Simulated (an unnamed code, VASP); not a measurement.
Mn2RuSe4: VASP beside the unnamed code

```
Mn Ru Se
1.0
     5.74013    0.00000    0.00000
    -2.87007    4.97110    0.00000
     0.00000    0.00000    8.87972
Mn Ru Se
2 1 4
Cartesian
  0.0000 0.0000 6.8162
  0.0000 0.0000 2.0635
  0.0000 0.0000 0.0000
  2.8701 0.0000 4.4399
  -1.4350 2.4855 4.4399
  1.4350 2.4855 4.4399
  0.0000 0.0000 4.4399
```

Alike in both runs: functional PBE; k mesh 3 × 3 × 2; occupations gaussian, width 0.15 eV; collinear spin.

The unnamed code relaxed the structure, and its values are those at the end. VASP's run is a single point on that final structure, the one shown.

```csv
,VASP,unnamed code
version,VASP 6.6.1,unnamed code
potentials or method,"VASP PAW PBE potentials, release 64 (Mn_pv, Ru_pv, Se)","scalar-relativistic, plane waves, PAW"
plane-wave cutoff (eV),520,420
valence electrons in the cell,64,110
```

|  | VASP | unnamed code | unnamed code less VASP |
| --- | --- | --- | --- |
| gap on the k mesh at the Fermi level (eV) | none | none | - |
| pressure (GPa) | 0.3 | 0.0 | -0.29 |
| rms of the force components (eV/Å) | 0.109 | 0.007 | -0.1020 |
| net moment per atom (μB) | 0.66 | 0.67 | +0.004 |
| size of the moment on the site where the two differ most (μB) | 0.92 | 0.61 | -0.317 |

Site moments also hang on the region over which each program counts them. A gap of «none» marks a metal or a gap that the smearing closes. VASP's potentials hold 64 valence electrons a cell and the unnamed code's 110, so a difference there can come from the potentials and not from the codes. The unnamed code's warnings: seeded moment not kept.

The k mesh is coarse, so the values compare programs but aren't converged.

Time and hardware:

|  | VASP | unnamed code |
| --- | --- | --- |
| wall time | not given | 277 s |
| run on | 1 core | 1 thread |
| processor | Intel Xeon Platinum 8375C (Ice Lake) | Intel Xeon at 2.5 GHz (Skylake/Cascade Lake) |
| launch command | `mpirun -np 1 vasp_std > vasp.out` | `dft run input.yaml --threads 1 --pin off --max-ram 2560MiB --backend cpu --events-out ev --progress --plain --runs-dir out` |

Each time is that of a single run on a host shared with other jobs, which can slow it. The unnamed code's time covers its whole relaxation, of 10 steps. The unnamed code was a development build.
